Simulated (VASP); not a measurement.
# Hf4Si (P6/mmm) in VASP: relaxation of cell and atoms with PBE

Aim: the relaxation of cell and atoms of Hf4Si with PBE.

Everything below comes from runs of VASP 6.6.1. Logs are shortened: lines on timing, memory, paths and dates and some standing lists are left out, and cuts for length are marked.

### Step 1. The cell of the first run

It takes space group P6/mmm (No. 191, hexagonal). Conventional cell: a = 4.366 Å, b = 4.366 Å, c = 6.672 Å, α = 90.00°, β = 90.00°, γ = 120.00°. Hf (site symmetry -6m2) has 9 Hf at 2.52 to 2.77 Å within 3.3 Å. Hf (site symmetry 6mm) has 1 Si at 2.19 Å and 7 Hf at 2.30 to 2.77 Å within 2.9 Å. Within 2.9 Å of Si (site symmetry 6/mmm) lie 2 Hf at 2.19 Å.

The cell was generated, and may not be a known phase.

### Step 2. Relaxation of cell and atoms, PBE

The input, INCAR:

```
SYSTEM = Hf4Si
PREC     = Accurate       ! precision mode
ENCUT    = 500            ! plane-wave cutoff, eV
EDIFF    = 1E-7           ! SCF threshold, eV
ISMEAR   = 0              ! smearing method
SIGMA    = 0.2            ! smearing width, eV
LREAL    = .FALSE.        ! projectors in reciprocal space
LASPH    = .TRUE.         ! aspherical terms in the spheres
NELM     = 120            ! most SCF steps
ALGO     = Normal         ! electronic algorithm
ISIF     = 3              ! what is computed and relaxed
LWAVE    = .FALSE.        ! write WAVECAR
LCHARG   = .FALSE.        ! write CHGCAR
GGA      = PE             ! functional
IBRION   = 2              ! ionic algorithm
NSW      = 36             ! ionic steps
EDIFFG   = -0.08          ! ionic threshold
GGA_COMPAT= .FALSE.      
NELMIN   = 4
```

The input, KPOINTS:

```
Automatic mesh
0
G
  4 4 3
  0 0 0
```

The input, POSCAR:

```
Hf4Si
1.0
    4.3660305600      0.0000000000      0.0000000000
   -2.1830152800      3.7810933700      0.0000000000
    0.0000000000      0.0000000000      6.6721618200
Hf Si
4 1
Direct
    0.3333333300      0.6666666700      0.0000000000
    0.6666666700      0.3333333300      0.0000000000
    0.0000000000      0.0000000000      0.8275195500
    0.0000000000      0.0000000000      0.1724804500
    0.0000000000      0.0000000000      0.5000000000
```

Potentials or basis: VASP PAW PBE potentials, release 64 (Hf_pv, Si).

The run is started by

```
> cat potpaw_PBE.64/Hf_pv/POTCAR potpaw_PBE.64/Si/POTCAR > POTCAR
> mpirun -np 1 vasp_std > vasp.out
```

OUTCAR:

```text
SYSTEM = Hf4Si
   PREC = Accurate
   ENCUT = 500
   EDIFF = 1E-7
   ISMEAR = 0
   LREAL = .FALSE.
   LASPH = .TRUE.
   NELM = 120
   ISIF = 3
   GGA = PE
   IBRION = 2
   NSW = 36
   EDIFFG = -0.08
   NELMIN = 4

 ion  position               nearest neighbor table
   1  0.333  0.667  0.000-   2 2.52   2 2.52   2 2.52   4 2.77   3 2.77   4 2.77   3 2.77   4 2.77
                             3 2.77
   2  0.667  0.333  0.000-   1 2.52   1 2.52   1 2.52   4 2.77   3 2.77   3 2.77   4 2.77   3 2.77
                             4 2.77
   3  0.000  0.000  0.828-   5 2.19   4 2.30   1 2.77   2 2.77   1 2.77   2 2.77   2 2.77   1 2.77

   4  0.000  0.000  0.172-   5 2.19   3 2.30   1 2.77   2 2.77   1 2.77   2 2.77   2 2.77   1 2.77

   5  0.000  0.000  0.500-   3 2.19   4 2.19

  LATTYP: Found a hexagonal cell.
 ALAT       =     4.3660305600
 C/A-ratio  =     1.5281986070

  Lattice vectors:

 A1 = (   4.3660305600,   0.0000000000,   0.0000000000)
 A2 = (  -2.1830152800,   3.7810933700,   0.0000000000)
 A3 = (   0.0000000000,   0.0000000000,   6.6721618200)

Analysis of symmetry for initial positions (statically):
=====================================================================
 Subroutine PRICEL returns:
 Original cell was already a primitive cell.

 Routine SETGRP: Setting up the symmetry group for a
 hexagonal supercell.

 Subroutine GETGRP returns: Found 24 space group operations
 (whereof 24 operations were pure point group operations)
 out of a pool of 24 trial point group operations.

The static configuration has the point symmetry D_6h.

Analysis of symmetry for dynamics (positions and initial velocities):
=====================================================================
 Subroutine PRICEL returns:
 Original cell was already a primitive cell.

 Routine SETGRP: Setting up the symmetry group for a
 hexagonal supercell.

 Subroutine GETGRP returns: Found 24 space group operations
 (whereof 24 operations were pure point group operations)
 out of a pool of 24 trial point group operations.

The dynamic configuration has the point symmetry D_6h.

 Subroutine INISYM returns: Found 24 space group operations
 (whereof 24 operations are pure point group operations),
 and found     1 'primitive' translations

----------------------------------------------------------------------------------------

                                     Primitive cell

  volume of cell :     110.1465

  direct lattice vectors                    reciprocal lattice vectors
     4.366030560  0.000000000  0.000000000     0.229040999  0.132236883  0.000000000
[... 61 lines left out ...]
   dimension x,y,z NGXF=    64 NGYF=   64 NGZF=  100
   ions per type =               4   1
   NGX,Y,Z   is equivalent  to a cutoff of  12.18, 12.18, 12.46 a.u.
   NGXF,Y,Z  is equivalent  to a cutoff of  24.37, 24.37, 24.92 a.u.
 SYSTEM =  Hf4Si
   PREC   = accura    normal or accurate (medium, high low for compatibility)
   ISTART =      0    job   : 0-new  1-cont  2-samecut
   ICHARG =      2    charge: 1-file 2-atom 10-const
   ISPIN  =      1    spin polarized calculation?
   LNONCOLLINEAR =      F non collinear calculations
   LSORBIT =      F    spin-orbit coupling
   LASPH  =      T    aspherical Exc in radial PAW
   ENCUT  =  500.0 eV  36.75 Ry    6.06 a.u.   7.96  7.96 12.16*2*pi/ulx,y,z
   NELM   =    120;   NELMIN=  4; NELMDL= -5     # of ELM steps
   EDIFF  = 0.1E-06   stopping-criterion for ELM
   LREAL  =      F    real-space projection
   EDIFFG = -.8E-01   stopping-criterion for IOM
   NSW    =     36    number of steps for IOM
   IBRION =      2    ionic relax: 0-MD 1-quasi-New 2-CG
   NFREE  =      1    steps in history (QN), initial steepest desc. (CG)
   ISIF   =      3    stress and relaxation
   ISYM   =      2    0-nonsym 1-usesym 2-fastsym
   POTIM  = 0.5000    time-step for ionic-motion
   TEBEG  =    0.0;   TEEND  =   0.0 temperature during run
   PSTRESS=    0.0 pullay stress
   NELECT =      44.0000    total number of electrons
   NUPDOWN=      -1.0000    fix difference up-down
   EMIN   =  10.00;   EMAX   =-10.00  energy-range for DOS
   EFERMI =   0.00;   METHOD = LEGACY
   ISMEAR =     0;   SIGMA  =   0.20  broadening in eV -4-tet -1-fermi 0-gaus
   EFERMI_NEDOS =   21; number of points for ismear=-14 and -15
   IALGO  =     38    algorithm
   IMIX   =      4    mixing-type and parameters
     AMIX     =   0.40;   BMIX     =  1.00
     AMIX_MAG =   1.60;   BMIX_MAG =  1.00
  volume/ion in A,a.u.               =      22.03       148.66
  Fermi-wavevector in a.u.,A,eV,Ry     =   1.205689  2.278423 19.778614  1.453687
  Thomas-Fermi vector in A             =   2.341379
   LORBIT       =      0    0 simple, 1 ext, 2 COOP (PROOUT), +10 PAW based schemes
   GGA     = PE    functional components
   LHFCALC =     F    Hartree Fock is set to
   AEXX    =    0.0000 exact exchange contribution
   IVDW    =     0    specifies the selected vdW correction
   LEPSILON=     F    determine dielectric tensor
   LRPA    =     F    only Hartree local field effects (RPA)
 conjugate gradient relaxation of ions
 non-spin polarized calculation
 Gauss-broadening in eV      SIGMA  =   0.20
  energy-cutoff  :      500.00
  volume of cell :      110.15
 maximum number of plane-waves:      2816
 NGX is ok and might be reduce to    32

--------------------------------------- Ionic step        1  -------------------------------------------

 number of electron      43.9999998 magnetization

 Free energy of the ion-electron system (eV)
  ---------------------------------------------------
  ext. energy  EPLUGINS =         0.00000000
  ---------------------------------------------------
  free energy    TOTEN  =       -32.76818164 eV

  energy without entropy =      -32.62146282  energy(sigma->0) =      -32.69482223

 E-fermi :   4.1926     XC(G=0): -10.3923

 val. band max:        4.1761381208   @ k =   0.5000   0.0000   0.0000
 cond. band min:       4.2177747210   @ k =   0.2500   0.2500   0.0000
 fundamental gap:      0.0416366002
 Fermi energy:         4.1925885690

 k-point     1 :       0.0000    0.0000    0.0000
  band No.  band energies     occupation
      1     -27.4511      2.00000
      2     -26.9538      2.00000
      3     -26.9538      2.00000
      4     -26.4066      2.00000
      5     -26.4066      2.00000
      6     -26.0102      2.00000
[... 532 lines left out ...]
--------------------------------------- Ionic step        9  -------------------------------------------

 number of electron      44.0000005 magnetization

 Free energy of the ion-electron system (eV)
  ---------------------------------------------------
  ext. energy  EPLUGINS =         0.00000000
  ---------------------------------------------------
  free energy    TOTEN  =       -39.98494894 eV

  energy without entropy =      -39.89030858  energy(sigma->0) =      -39.93762876

 E-fermi :   1.8813     XC(G=0):  -8.7836

 val. band max:        1.6981033891   @ k =   0.5000   0.0000   0.3333
 cond. band min:       1.9150519067   @ k =   0.2500   0.2500   0.3333
 fundamental gap:      0.2169485177
 Fermi energy:         1.8813071532

 k-point     1 :       0.0000    0.0000    0.0000
  band No.  band energies     occupation
      1     -29.0843      2.00000
      2     -29.0843      2.00000
      3     -29.0053      2.00000
      4     -28.9985      2.00000
      5     -28.9985      2.00000
      6     -28.8086      2.00000
[... 253 lines left out ...]
  FREE ENERGIE OF THE ION-ELECTRON SYSTEM (eV)
  ---------------------------------------------------
  free  energy   TOTEN  =       -39.9849489374 eV

  energy  without entropy=      -39.8903085779  energy(sigma->0) =      -39.93762876

 reached required accuracy - stopping structural energy minimisation
```

OSZICAR:

```text
N       E                     dE             d eps       ncg     rms          rms(c)
DAV:   1     0.206360486475E+03    0.20636E+03   -0.24414E+04   424   0.155E+03
DAV:   2    -0.220168747859E+02   -0.22838E+03   -0.22463E+03   496   0.371E+02
DAV:   3    -0.354357685607E+02   -0.13419E+02   -0.12858E+02   608   0.555E+01
[... 130 lines left out ...]
DAV:   5    -0.399849536781E+02    0.31856E-03   -0.81635E-04   536   0.143E-01    0.140E-01
DAV:   6    -0.399849505598E+02    0.31182E-05   -0.12718E-04   580   0.586E-02    0.345E-02
DAV:   7    -0.399849489841E+02    0.15757E-05   -0.38592E-05   554   0.204E-02    0.193E-02
DAV:   8    -0.399849489518E+02    0.32320E-07   -0.25812E-06   444   0.801E-03    0.673E-03
DAV:   9    -0.399849489374E+02    0.14332E-07   -0.30654E-07   374   0.290E-03
   9 F= -.39984949E+02 E0= -.39937629E+02  d E =-.102149E-01
```

CONTCAR:

```text
Hf4Si
   1.00000000000000
     4.7543928890213412    0.0000000000000000    0.0000000000000000
    -2.3771964445106706    4.1174250106655004   -0.0000000000000000
     0.0000000000000000   -0.0000000000000000    8.3646135216187236
  Hf              Si
     4     1
Direct
     0.3333333300000021    0.6666666699999979    0.0000000000000000
     0.6666666699999979    0.3333333300000021    0.0000000000000000
     1.0000000000000000    1.0000000000000000    0.8220447498621132
     0.0000000000000000    0.0000000000000000    0.1779552501378868
     0.0000000000000000    0.0000000000000000    0.5000000000000000

  0.00000000E+00  0.00000000E+00  0.00000000E+00
  0.00000000E+00  0.00000000E+00  0.00000000E+00
  0.00000000E+00  0.00000000E+00  0.00000000E+00
  0.00000000E+00  0.00000000E+00  0.00000000E+00
  0.00000000E+00  0.00000000E+00  0.00000000E+00
```

It took 5.6 min on 1 thread of Intel Xeon 8481C, shared host; peak memory 0.23 GiB.

What came out:

```
Free energy                           : -39.9849 eV
Relaxed volume                        : 32.75 Å³/atom
Relaxed cell                          : a = 4.754 Å, b = 4.754 Å, c = 8.365 Å, α = 90.00°, β = 90.00°, γ = 120.00°
Space group after relaxing (to 0.1 Å) : P6/mmm (No. 191)
Energy gained by relaxing             : 1443.4 meV/atom
Ionic steps                           : 9
Pressure after relaxing               : 0.0 GPa
Largest force after relaxing          : 0.027 eV/Å
Band gap on the k mesh                : zero (bands 22 and 23 overlap by 0.29 eV)
```

Forces on the atoms (eV/Å):
```
Hf   0.000  0.000  0.000
Hf   0.000  0.000  0.000
Hf   0.000  0.000 -0.027
Hf   0.000  0.000  0.027
Si   0.000  0.000  0.000
```

Stress tensor (GPa, compression positive):
```
 0.00  0.00  0.00
 0.00  0.00  0.00
 0.00  0.00 -0.11
```

The path:
```csv
step,energy change (eV),largest force (eV/Å),pressure (GPa),volume (Å³)
1,0.0000,1.3621,49.50,110.15
2,-2.4314,1.3428,-11.19,256.40
3,-7.0674,0.6837,-1.97,171.10
4,-7.0864,0.6482,-1.05,168.27
5,-7.0892,0.6306,-0.59,166.95
6,-7.2059,0.2539,-0.17,165.05
7,-7.2066,0.3129,-0.12,164.89
8,-7.2143,0.1601,-0.08,164.30
9,-7.2168,0.0274,-0.03,163.74
```

Final structure:
```xyz
5
Lattice="4.7544 0.0000 0.0000 -2.3772 4.1174 0.0000 0.0000 0.0000 8.3646" Properties=species:S:1:pos:R:3 pbc="T T T"
Hf    0.0000    2.7450    0.0000
Hf    2.3772    1.3725    0.0000
Hf    2.3772    4.1174    6.8761
Hf    0.0000    0.0000    1.4885
Si    0.0000    0.0000    4.1823
```

Caveat: the k points lie up to 0.38 Å⁻¹ apart in the final cell; the volume moved by over 15 % at a fixed basis, so the end points are rough; spin-orbit coupling is left out, which moves the levels of the heavy elements.

The gap in the log of VASP goes by the Fermi energy; the results here count the filled bands.